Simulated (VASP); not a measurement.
# SnC2 (I4/mmm) in VASP: notebook

The runs below take SnC2 through relaxation of cell and atoms, single point, with LDA.

Program: VASP 6.6.1. These are calculated values, not measurements. Logs are shortened: lines on timing, memory, paths and dates and some standing lists are left out, and cuts for length are marked.

### Step 1. The cell of the first run

The structure is tetragonal, space group I4/mmm (No. 139). Conventional cell: a = 3.942 Å, b = 3.942 Å, c = 6.466 Å, α = 90.00°, β = 90.00°, γ = 90.00°. Sn (site symmetry 4/mmm) has 10 C at 2.60 to 2.86 Å within 3.4 Å. Within 1.7 Å of C (site symmetry 4mm) lie 1 C at 1.26 Å.

### Step 2. Relaxation of cell and atoms, LDA, target pressure 12 GPa, at which the enthalpy is minimised

The input, INCAR:

```
SYSTEM = SnC2
ALGO = Normal
EDIFF = 1E-6
EDIFFG = -0.001
ENCUT = 600
IBRION = 2
ISIF = 3
ISMEAR = 0
LASPH = .True.
LCHARG = .False.
LREAL = .False.
LWAVE = .False.
NELM = 100
NSW = 80
PREC = Accurate
PSTRESS = 120.0
SIGMA = 0.01
```

The input, KPOINTS:

```
k-points
0
Gamma
  12 12 12
  0 0 0
```

The input, POSCAR:

```
SnC2
1.0
   -1.9709357220      1.9709357220      3.2327854740
    1.9709357220     -1.9709357220      3.2327854740
    1.9709357220      1.9709357220     -3.2327854740
Sn C
1 2
Direct
    0.0000000000      0.0000000000      0.0000000000
    0.5975419773      0.5975419773      0.0000000000
    0.4024580227      0.4024580227      0.0000000000
```

Potentials or basis: VASP PAW LDA potentials, release 64 (Sn_d, C).

Command:

```
> cat potpaw_LDA.64/Sn_d/POTCAR potpaw_LDA.64/C/POTCAR > POTCAR
> mpirun -np 1 vasp_std > vasp.out
```

OUTCAR:

```text
SYSTEM = SnC2
   EDIFF = 1E-6
   EDIFFG = -0.001
   ENCUT = 600
   IBRION = 2
   ISIF = 3
   ISMEAR = 0
   LASPH = .True.
   LREAL = .False.
   NELM = 100
   NSW = 80
   PREC = Accurate
   PSTRESS = 120.0

 ion  position               nearest neighbor table
   1  0.000  0.000  0.000-   2 2.60   3 2.60   2 2.86   3 2.86   2 2.86   2 2.86   2 2.86   3 2.86
                             3 2.86   3 2.86
   2  0.598  0.598  0.000-   3 1.26   1 2.60   1 2.86   1 2.86   1 2.86   1 2.86
   3  0.402  0.402  0.000-   2 1.26   1 2.60   1 2.86   1 2.86   1 2.86   1 2.86

  LATTYP: Found a body centered tetragonal cell.
 ALAT       =     3.9418714440
 C/A-ratio  =     1.6402287695

  Lattice vectors:

 A1 = (  -1.9709357220,   1.9709357220,   3.2327854740)
 A2 = (   1.9709357220,  -1.9709357220,   3.2327854740)
 A3 = (   1.9709357220,   1.9709357220,  -3.2327854740)

Analysis of symmetry for initial positions (statically):
=====================================================================
 Subroutine PRICEL returns:
 Original cell was already a primitive cell.

 Routine SETGRP: Setting up the symmetry group for a
 body centered tetragonal supercell.

 Subroutine GETGRP returns: Found 16 space group operations
 (whereof 16 operations were pure point group operations)
 out of a pool of 16 trial point group operations.

The static configuration has the point symmetry D_4h.

Analysis of symmetry for dynamics (positions and initial velocities):
=====================================================================
 Subroutine PRICEL returns:
 Original cell was already a primitive cell.

 Routine SETGRP: Setting up the symmetry group for a
 body centered tetragonal supercell.

 Subroutine GETGRP returns: Found 16 space group operations
 (whereof 16 operations were pure point group operations)
 out of a pool of 16 trial point group operations.

The dynamic configuration has the point symmetry D_4h.

 Subroutine INISYM returns: Found 16 space group operations
 (whereof 16 operations are pure point group operations),
 and found     1 'primitive' translations

----------------------------------------------------------------------------------------

                                     Primitive cell

  volume of cell :      50.2322

  direct lattice vectors                    reciprocal lattice vectors
    -1.970935722  1.970935722  3.232785474     0.000000000  0.253686609  0.154665382
[... 113 lines left out ...]
   GGA     = CA    functional components
   LHFCALC =     F    Hartree Fock is set to
   AEXX    =    0.0000 exact exchange contribution
   IVDW    =     0    specifies the selected vdW correction
   LEPSILON=     F    determine dielectric tensor
   LRPA    =     F    only Hartree local field effects (RPA)
 conjugate gradient relaxation of ions
 non-spin polarized calculation
 Gauss-broadening in eV      SIGMA  =   0.01
  energy-cutoff  :      600.00
  volume of cell :       50.23
 maximum number of plane-waves:      1705
 NGX is ok and might be reduce to    36
   NGX = 17   NGY = 17   NGZ = 17

--------------------------------------- Ionic step        1  -------------------------------------------

 number of electron      22.0000005 magnetization

 Free energy of the ion-electron system (eV)
  ---------------------------------------------------
  ext. energy  EPLUGINS =         0.00000000
  ---------------------------------------------------
  free energy    TOTEN  =       -20.16718520 eV

  energy without entropy =      -20.16718520  energy(sigma->0) =      -20.16718520

------------------------ aborting loop because EDIFF is reached ----------------------------------------

  FORCE on cell =-STRESS in cart. coord.  units (eV):
  Direction    XX          YY          ZZ          XY          YZ          ZX
  --------------------------------------------------------------------------------------
  -------------------------------------------------------------------------------------
  Total        0.0046075      0.0046075      0.1060614      0.0000000      0.0000000      0.0000000
  in kB        0.1469570      0.1469570      3.3828779      0.0000000      0.0000000      0.0000000
  external PRESSURE =    -118.7744027 kB  Pullay stress =     120.0000000 kB
[... 100 lines left out ...]
  energy  without entropy=      -19.9760054722  energy(sigma->0) =      -19.97601478

  enthalpy is  TOTEN    =       -16.6159188020 eV   P V=        3.3601052907

[... ionic steps 4 to 42 ...]

--------------------------------------- Ionic step       43  -------------------------------------------

 number of electron      21.9999999 magnetization

------------------------ aborting loop because EDIFF is reached ----------------------------------------
[... 73 lines left out ...]
--------------------------------------- Ionic step       45  -------------------------------------------

 number of electron      21.9999999 magnetization

 Free energy of the ion-electron system (eV)
  ---------------------------------------------------
  ext. energy  EPLUGINS =         0.00000000
  ---------------------------------------------------
  free energy    TOTEN  =       -19.86720575 eV

  energy without entropy =      -19.86715938  energy(sigma->0) =      -19.86718256

 E-fermi :   7.7926     XC(G=0): -11.1421

 val. band max:        7.7891484498   @ k =   0.4167   0.3333   0.0833
 cond. band min:       7.8221765879   @ k =   0.5000   0.0000  -0.0000
 fundamental gap:      0.0330281381
 Fermi energy:         7.7926045287

 k-point     1 :       0.0000    0.0000    0.0000
  band No.  band energies     occupation
      1     -13.9340      2.00000
      2     -13.8826      2.00000
      3     -13.8487      2.00000
      4     -13.8278      2.00000
      5     -13.8278      2.00000
      6      -8.8478      2.00000
      7      -0.4791      2.00000
      8       2.5726      2.00000
      9       3.3462      2.00000
     10       3.3462      2.00000
     11       7.9489      0.00000
     12       9.3583      0.00000
     13       9.3583      0.00000
     14      10.4858      0.00000
[... 401 lines left out ...]
      2     -13.8868      2.00000
      3     -13.8437      2.00000
      4     -13.8169      2.00000
      5     -13.8040      2.00000
      6      -7.9295      2.00000
      7      -1.7665      2.00000
      8       1.5236      2.00000
      9       2.6796      2.00000
     10       3.6467      2.00000
     11       6.7922      2.00000
     12       8.5720      0.00000
     13       9.8964      0.00000
     14      10.3068      0.00000
     15      12.0972      0.00000

 [... further k-points ...]
[... 5 lines left out ...]
  --------------------------------------------------------------------------------------
  -------------------------------------------------------------------------------------
  Total        3.1352043      3.1352043      3.1363338      0.0000000      0.0000000      0.0000000
  in kB      119.9619019    119.9619019    120.0051204      0.0000000      0.0000000      0.0000000
  external PRESSURE =      -0.0236920 kB  Pullay stress =     120.0000000 kB
[... 22 lines left out ...]
  energy  without entropy=      -19.8671593840  energy(sigma->0) =      -19.86718256

  enthalpy is  TOTEN    =       -16.7310057464 eV   P V=        3.1361999987

 reached required accuracy - stopping structural energy minimisation
```

OSZICAR:

```text
N       E                     dE             d eps       ncg     rms          rms(c)
DAV:   1     0.156700020028E+03    0.15670E+03   -0.12198E+04  4946   0.206E+03
DAV:   2    -0.740242613594E+01   -0.16410E+03   -0.16102E+03  5695   0.452E+02
[... 256 lines left out ...]
DAV:   1    -0.198671482195E+02   -0.15894E-03   -0.19405E-05  5919   0.615E-02    0.418E-03
DAV:   2    -0.198671477909E+02    0.42857E-06   -0.91298E-07  2445   0.171E-02
  44 F= -.16731006E+02 E0= -.16730983E+02  d E =-.150571E-06
       N       E                     dE             d eps       ncg     rms          rms(c)
DAV:   1    -0.198672057972E+02   -0.57578E-04   -0.13834E-06  2474   0.179E-02    0.179E-03
DAV:   2    -0.198672057451E+02    0.52053E-07   -0.39060E-07  2452   0.108E-02
  45 F= -.16731006E+02 E0= -.16730983E+02  d E =-.606043E-07
```

CONTCAR:

```text
SnC2
   1.00000000000000
    -1.8410053638064505    1.8410053638064505    3.0886093914451789
     1.8410053638064505   -1.8410053638064505    3.0886093914451789
     1.8410053638064505    1.8410053638064505   -3.0886093914451789
  Sn              C
     1     2
Direct
     0.0000000000000000    0.0000000000000000    0.0000000000000000
     0.6024730869733772    0.6024730869733772    0.0000000000000000
     0.3975269130266229    0.3975269130266229    0.0000000000000000

  0.00000000E+00  0.00000000E+00  0.00000000E+00
  0.00000000E+00  0.00000000E+00  0.00000000E+00
  0.00000000E+00  0.00000000E+00  0.00000000E+00
```

It took 22 min on 1 thread of AMD EPYC 9R45 (Zen 5), shared host; peak memory 0.26 GiB.

Results:

- Free energy: -19.8672 eV
- Relaxed volume: 13.96 Å³/atom
- Relaxed cell: a = 4.040 Å, b = 4.040 Å, c = 4.040 Å, α = 125.77°, β = 125.77°, γ = 80.26°
- Space group after relaxing (to 0.05 Å): I4/mmm (No. 139)
- Energy change on relaxing (the enthalpy is what falls): +100.0 meV/atom
- Ionic steps: 45
- Pressure after relaxing: 12.0 GPa
- Band gap on the k mesh: zero (band 11 reaches 8.38 eV, above the bottom of band 12 at 7.08 eV)

The path:
| step | energy change (eV) | largest force (eV/Å) | pressure (GPa) | volume (Å³) |
| --- | --- | --- | --- | --- |
| 1 | 0.0000 | 0.0858 | 0.12 | 50.23 |
| 3 | 0.1912 | 3.3278 | 12.65 | 44.86 |
| 5 | 0.2906 | 0.2901 | 11.46 | 42.02 |
| 7 | 0.2805 | 0.1296 | 11.42 | 42.16 |
| 9 | 0.3009 | 0.0844 | 12.24 | 41.87 |
| 11 | 0.3092 | 0.0698 | 12.24 | 41.75 |
| 13 | 0.3077 | 0.0089 | 12.29 | 41.77 |
| 15 | 0.3078 | 0.0165 | 12.30 | 41.77 |
| 17 | 0.3052 | 0.0145 | 12.16 | 41.80 |
| 19 | 0.3009 | 0.0198 | 12.01 | 41.86 |
| 21 | 0.3002 | 0.0223 | 12.01 | 41.87 |
| 23 | 0.2997 | 0.0218 | 11.98 | 41.88 |
| 25 | 0.2993 | 0.0238 | 12.02 | 41.88 |
| 27 | 0.2994 | 0.0031 | 11.98 | 41.88 |
| 29 | 0.2994 | 0.0012 | 11.99 | 41.88 |
| 31 | 0.2999 | 0.0033 | 12.00 | 41.87 |
| 33 | 0.2997 | 0.0018 | 11.98 | 41.88 |
| 35 | 0.2998 | 0.0031 | 11.99 | 41.87 |
| 37 | 0.2999 | 0.0026 | 12.00 | 41.87 |
| 39 | 0.2999 | 0.0016 | 11.99 | 41.87 |
| 41 | 0.2999 | 0.0004 | 11.99 | 41.87 |
| 43 | 0.3002 | 0.0021 | 12.03 | 41.87 |
| 45 | 0.3000 | 0.0009 | 12.00 | 41.87 |

Final structure:
```
Sn C
1.0
    -1.84101    1.84101    3.08861
     1.84101   -1.84101    3.08861
     1.84101    1.84101   -3.08861
Sn C
1 2
Cartesian
  0.0000 0.0000 0.0000
  0.0000 0.0000 3.7216
  0.0000 0.0000 2.4556
```

Levels at points of the mesh, in eV from the Fermi level:
```csv
k point,band 8,band 9,band 10,band 11,band 12,band 13,band 14,band 15
"(0.00, 0.00, 0.00)",-5.22,-4.45,-4.45,0.16,1.57,1.57,2.69,5.70
"(0.50, 0.00, 0.00)",-5.60,-5.12,-4.16,0.03,0.61,1.51,1.78,4.70
"(0.50, 0.50, 0.00)",-7.24,-6.95,-6.04,-0.96,-0.71,4.06,4.91,4.94
"(0.50, 0.50, 0.50)",-6.18,-5.66,-5.66,-2.02,3.72,4.40,4.40,6.34
```

Caveat: the cell is relaxed towards a set pressure, so the enthalpy falls and the energy may rise; the volume moved by over 15 % at a fixed basis, so the end points are rough; spin-orbit coupling is left out, which moves the levels of the heavy elements.

[end of part 1 of 2]
